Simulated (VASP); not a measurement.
Wanted: the native input for a VASP 6.6.1 run.

```yaml
Task: single point
Functional: PBE
Potentials_or_basis: VASP PAW PBE potentials, release 64 (Al, O)
Cutoff: 520 eV
k_mesh: 4 × 4 × 4
Occupations: fermi-dirac, width 0.24 eV
Spin: no spin polarisation
Dipole_correction: no
Further_INCAR_settings: LREAL = Auto; ALGO = Normal; EDIFF = 1e-07; NBANDS = 78
```

The structure of AlO2 lies in POSCAR:

```
AlO2
1.0
    0.0000000000      2.8865660000      4.4924720000
    9.5947820000      0.0000000000      4.4924720000
    9.5947820000      2.8865660000      0.0000000000
Al O
8 16
Direct
    0.5002166795      0.4614587633      0.6715216421
    0.9690517333      0.0247886290      0.8240477489
    0.4935491402     -0.0002795105      0.3275303016
    0.0526418195      0.4682963188      0.2405785676
    0.0420690349      0.9736301170      0.1556399384
    0.4876686468      0.5353761268      0.3231217526
    0.8963289879      0.5268295761      0.8131070687
    0.5509423661      0.9560008046      0.6793776751
    0.8453042103      0.3087597438      0.4425236100
    0.6797033707      0.1231730857      0.0598951695
    0.3742352596      0.3501098226      0.3681347399
    0.1253183497      0.1431975141      0.1457303635
    0.0346710232      0.7139591297      0.1887085912
    0.4015337941      0.7482563437      0.2795523131
    0.2766554829      0.1236586426      0.3835753935
    0.1990667512      0.4029625992      1.1169260236
    0.3497862884      0.8468154934      0.9041257995
    0.1425774636      0.6389299114      0.6110515890
    0.8534227205      0.8441949831      0.8668913136
    0.6924523478      0.6112842141      0.6237829297
    0.4426305362      0.2647528376      0.6753414762
    0.9943493097      0.2049903857      0.8124688958
    0.7381346795      0.5339489306      0.0003206338
    0.7688399717      0.9007085530      0.5378337714
```

These files were run (other wordings do the same):

INCAR

```
ALGO = Normal ; EDIFF = 1E-7
ENCUT = 520 ; GGA = PE
ISIF = 2 ; ISMEAR = -1
LASPH = T ; LCHARG = F
LREAL = Auto ; LUSENCCL = F
LWAVE = F ; NBANDS = 78
NELM = 100 ; PREC = Accurate
SIGMA = 0.24
```

KPOINTS

```
k-points
0
Gamma
  4 4 4
```

Potentials or basis: VASP PAW PBE potentials, release 64 (Al, O).

Command:

```bash
$ cat potpaw_PBE.64/Al/POTCAR potpaw_PBE.64/O/POTCAR > POTCAR
$ mpirun -np 1 vasp_std > vasp.out
```

Results of the run:

The pressure is 9.6 GPa and the largest force is 6.181 eV/Å. The band gap on the k mesh is zero (bands 60 and 61 overlap by 0.16 eV).

Caveat: the stress differs along the axes, from 5 to 15 GPa; forces of over 1 eV/Å act on the atoms, so gaps and moduli don't describe the material at rest.

Wall time 11 min on 1 × NVIDIA H100 80GB with 1 thread of AMD EPYC 7R13 Processor (Zen 3), on a shared host, peak memory 1.8 GiB.
